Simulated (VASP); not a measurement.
Crystal: Si4Cl.

```
CELL_PARAMETERS angstrom
4.35193 0.00000 0.00000
-2.17596 3.76888 0.00000
0.00000 0.00000 6.07644
ATOMIC_POSITIONS crystal
Si 0.50000 0.00000 0.00000
Si 0.00000 0.50000 0.00000
Si 0.50000 0.50000 0.00000
Si 0.00000 0.00000 0.50000
Cl 0.00000 0.00000 0.00000
```

The cell was generated, and may not be a known phase.

| Quantity | Value |
| --- | --- |
| Program | VASP 6.6.1 |
| Task | relaxation of cell and atoms |
| Functional | PBE |
| Potentials or basis | VASP PAW PBE potentials, release 64 (Si, Cl) |
| Cutoff | 500 eV |
| k mesh | 4 × 4 × 3 |
| Occupations | gaussian, width 0.2 eV |
| Spin | no spin polarisation |

At the start: pressure 34.4 GPa; volume 19.93 Å³/atom.

Problem. How do energy, volume and symmetry change on relaxing?

Solution. Over 9 steps the energy falls by 1286.4 meV/atom and the volume is 24.56 Å³/atom (+23.2 %); space group P6/mmm (No. 191, to 0.1 Å) before and after.

Step by step:
```csv
step,energy change (eV),largest force (eV/Å),pressure (GPa),volume (Å³)
1,0.0000,0.0000,34.38,99.67
2,-5.2367,0.0000,-4.54,170.28
3,-5.4552,0.0000,-1.21,144.92
4,-5.4836,0.0000,-1.90,150.34
5,-5.4846,0.0000,-2.06,151.50
6,-5.7772,0.0000,-2.26,144.65
7,-6.4303,0.0000,-0.47,123.54
8,-6.4283,0.0000,0.03,121.63
9,-6.4320,0.0000,-0.29,122.82
```

Final structure:
```yaml
crystal:
  lattice:
    - [5.46451, 0.00000, 0.00000]
    - [-2.73226, 4.73241, 0.00000]
    - [0.00000, 0.00000, 4.74945]
  atoms:
    - { symbol: Si, position: [0.50000, 0.00000, 0.00000] }
    - { symbol: Si, position: [0.00000, 0.50000, 0.00000] }
    - { symbol: Si, position: [0.50000, 0.50000, 0.00000] }
    - { symbol: Si, position: [0.00000, 0.00000, 0.50000] }
    - { symbol: Cl, position: [0.00000, 0.00000, 0.00000] }
```

Caveat: the k points lie up to 0.44 Å⁻¹ apart in the final cell, too coarse for converged energies and pressures of a metal; the volume moved by over 15 % at a fixed basis, so the end points are rough; an odd number of electrons without spin polarisation forces a metal; a magnetic or distorted state may lie lower.

The PBE cell relaxation behind this (5 atoms in its input) took 79 s of wall time on one MPI rank of Intel Xeon 8481C. The command was `mpirun -np 1 vasp_std > vasp.out`. The host was shared, so the time is rough.
